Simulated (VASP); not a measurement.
W, 1 atom in the cell. The structure is cubic, space group Fm-3m (No. 225). Conventional cell: a = 3.749 Å, b = 3.749 Å, c = 3.749 Å, α = 90.00°, β = 90.00°, γ = 90.00°. Within 3.5 Å of W (site symmetry m-3m) lie 12 W at 2.65 Å. This isn't the form of W at room conditions, which is bcc.

| Property | Result |
| --- | --- |
| Program | VASP 6.6.1 |
| Task | single point |
| Functional | PBE |
| Potentials or basis | VASP PAW PBE potentials, release 64 (W_sv) |
| Cutoff | 500 eV |
| k mesh | 18 × 18 × 18 |
| Occupations | fermi-dirac, width 0.08 eV |
| Spin | no spin polarisation |
| Dipole correction | no |
| Further INCAR settings | ALGO = Normal; EDIFF = 1e-06; NBANDS = 13 |

Potentials or basis: VASP PAW PBE potentials, release 64 (W_sv).

The run is started by

```sh
$ cat potpaw_PBE.64/W_sv/POTCAR > POTCAR
$ mpirun -np 1 vasp_std > vasp.out
```

Hardware: 1 thread of Intel Xeon 8481C, on a shared host.

**Question.** How long does it take, and how much memory?

**Answer.** It took 36 s on 1 thread of Intel Xeon 8481C, on a shared host, peak memory 0.15 GiB. Counts: scf iterations 11, k points 195.
